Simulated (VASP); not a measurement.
Here is a VASP 6.6.1 calculation.

The input INCAR:

```
SYSTEM = ScAlH6
ALGO = Normal ; EDIFF = 1E-6
ENCUT = 520 ; GGA = PS
ISIF = 2 ; ISMEAR = -1
LASPH = .True. ; LCHARG = .False.
LREAL = .False. ; LWAVE = .False.
NBANDS = 20 ; NELM = 60
PREC = Accurate ; SIGMA = 0.05
```

KPOINTS

```
k-points
0
Gamma
  4 4 4
  0 0 0
```

File POSCAR:

```
ScAlH6
1.0
    2.9281710049      1.7106021409      1.8887025383
   -2.9166678902      1.6996541626      1.8802211321
   -0.0041822565     -3.4156123472      1.8895767006
Sc Al H
1 1 6
Direct
    0.5264281743      0.5143198860      0.4746938644
    0.0083328899     -0.0033765611      0.0033425709
    0.9514065094      0.3775952782      0.2639908083
    0.2758984411      0.9445869397      0.3795829614
    0.3858203657      0.2692561486      0.9596719571
    0.0475938503      0.6152347526      0.7289903084
    0.7422532703      0.0478863306      0.6220001543
    0.6266112678      0.7372578429      0.0523819638
```

Potentials or basis: VASP PAW PBE potentials, release 64 (Sc_sv, Al, H).

Command:

```console
$ cat potpaw_PBE.64/Sc_sv/POTCAR potpaw_PBE.64/Al/POTCAR potpaw_PBE.64/H/POTCAR > POTCAR
$ mpirun -np 1 vasp_std > vasp.out
```

Problem. What does it give for the largest force?

Solution. 0.007 eV/Å.

Problem. Predict the band gap on the k mesh.

Solution. 1.33 eV (least direct gap 1.74 eV).

Problem. Predict the pressure.

Solution. 0.0 GPa.

Stress tensor (GPa, compression positive):
```
-0.04  0.02 -0.01
 0.02 -0.04  0.00
-0.01  0.00  0.08
```

Caveat: the PAW data sets were made with another functional, which shifts forces and pressure a little. A k mesh can miss the band edges.

Cost: the PBEsol single point behind this (8 atoms in its input) took 44 s of wall time on one MPI rank of Intel Xeon 6975P-C (Granite Rapids). The host was shared with other jobs.
